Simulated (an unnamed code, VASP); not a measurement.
**Two plane-wave programs on Mg3Cd2Te3**

```
Mg Cd Te
1.0
     5.73920    0.00000    0.00000
     0.00000    5.73920    0.00000
     0.00000    0.00000    6.27751
Mg Cd Te
3 2 3
Direct
  0.00000 0.50000 0.50000
  0.50000 0.00000 0.50000
  0.00000 0.00000 0.50000
  0.00000 0.50000 0.00000
  0.50000 0.00000 0.00000
  0.00000 0.00000 0.00000
  0.50000 0.50000 0.00000
  0.50000 0.50000 0.50000
```

Alike in both runs: task relaxation of cell and atoms; functional PBE; k mesh 3 × 3 × 3; occupations gaussian, width 0.2 eV; no spin polarisation.

|  | VASP | unnamed code |
| --- | --- | --- |
| version | VASP 6.6.1 | unnamed code |
| potentials or method | VASP PAW PBE potentials, release 64 (Mg, Cd, Te), cutoff 600 eV | scalar-relativistic, plane waves, PAW |
| valence electrons in the cell | 48 | 118 |

```csv
,VASP,unnamed code,unnamed code less VASP
"gap on the k mesh at the Fermi level, each at its own relaxed structure (eV)",none,none,-
relaxed volume (Å³/atom),30.43,30.10,-0.333
relaxed length of the cell vector where the two differ most in proportion (Å),6.128,6.072,-0.0561
```

A gap of «none» marks a metal or a gap that the smearing closes. VASP's potentials hold 48 valence electrons a cell and the unnamed code's 118, so a difference there can come from the potentials and not from the codes.

The k mesh is coarse, so the values compare programs but aren't converged. Neither program's run includes spin-orbit coupling. Noted on VASP's run: the volume moved by over 15 %.

Time and hardware:

- unnamed code: 28 s of wall time on 1 thread of an Intel Xeon Platinum 8375C (Ice Lake), started by `dft run input.yaml --threads 1 --pin off --max-ram 2560MiB --backend cpu --events-out ev --progress --plain --runs-dir out`.

Each run was timed once on a shared host, so it is rough. The unnamed code's time covers its whole relaxation, of 4 steps. The unnamed code was a development build.
